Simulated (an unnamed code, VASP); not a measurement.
One calculation of KBr, two programs

```
K Br
1.0
     0.00000    3.35000    3.35000
     3.35000    0.00000    3.35000
     3.35000    3.35000    0.00000
K Br
1 1
Direct
  0.00000 0.00000 0.00000
  0.50000 0.50000 0.50000
```

Alike in both runs: task single point; functional r2SCAN; k mesh 6 × 6 × 6; occupations fermi-dirac, width 0.02 eV; no spin polarisation.

```csv
,VASP,unnamed code
version,VASP 6.6.1,unnamed-code development build
potentials or method,"VASP PAW PBE potentials, release 64 (K_sv, Br), cutoff 520 eV",plane waves
valence electrons in the cell,16,26
```

```csv
,VASP,unnamed code,unnamed code less VASP
gap on the k mesh at the Fermi level (eV),4.95,4.95,0.000
```

VASP's potentials were made for PBE, not for r2SCAN. VASP's potentials hold 16 valence electrons a cell and the unnamed code's 26, so a difference there can come from the potentials and not from the codes.

Command: `mpirun -np 1 vasp_std > vasp.out`.
